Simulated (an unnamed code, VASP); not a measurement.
Mg3NiS4 in VASP and in the unnamed code

```
Mg Ni S
1.0
    -2.68858    2.68858    5.37717
     2.68858   -2.68858    5.37717
     2.68858    2.68858   -5.37717
Mg Ni S
3 1 4
Direct
  0.75000 0.25000 0.50000
  0.25000 0.75000 0.50000
  0.50000 0.50000 0.00000
  0.00000 0.00000 0.00000
  0.50000 0.00000 0.50000
  0.00000 0.50000 0.50000
  0.25000 0.25000 0.00000
  0.75000 0.75000 0.00000
```

Alike in both runs: task single point; functional PBE; k mesh 4 × 4 × 4; occupations gaussian, width 0.1 eV; collinear spin.

```csv
,VASP,unnamed code
version,VASP 6.6.1,unnamed code
potentials or method,"VASP PAW PBE potentials, release 64 (Mg, Ni, S), cutoff 600 eV","scalar-relativistic, plane waves, PAW"
valence electrons in the cell,40,72
```

|  | VASP | unnamed code | unnamed code less VASP |
| --- | --- | --- | --- |
| gap on the k mesh at the Fermi level (eV) | none | none | - |
| pressure (GPa) | -8.6 | -8.4 | +0.22 |
| traceless stress, the component that is largest in VASP (GPa) | 0.17 | 0.17 | +0.003 |
| rms of the force components (eV/Å) | 0.152 | 0.154 | +0.0021 |
| net moment per atom (μB) | 0.15 | 0.15 | +0.005 |
| size of the moment on the site where the two differ most (μB) | 0.95 | 0.99 | +0.047 |

Site moments also hang on the region over which each program counts them. Atom by atom the forces differ by 0.002 eV/Å (rms over components). A gap of «none» marks a metal or a gap that the smearing closes. VASP's potentials hold 40 valence electrons a cell and the unnamed code's 72, so a difference there can come from the potentials and not from the codes.

The k mesh is coarse, so the values compare programs but aren't converged.

Run times:

|  | VASP | unnamed code |
| --- | --- | --- |
| wall time | not given | 38 s |
| run on | 1 core | 1 thread |
| processor | Intel Xeon 8259CL | Intel Xeon at 2.5 GHz (Skylake/Cascade Lake) |
| launch command | `mpirun -np 1 vasp_std > vasp.out` | `dft run input.yaml --threads 1 --pin off --max-ram 2560MiB --backend cpu --events-out ev --progress --plain --runs-dir out` |

Each time is that of a single run on a host shared with other jobs, which can slow it. A run may also have computed things that aren't shown. The unnamed code was a development build. These times show the scale of the cost.
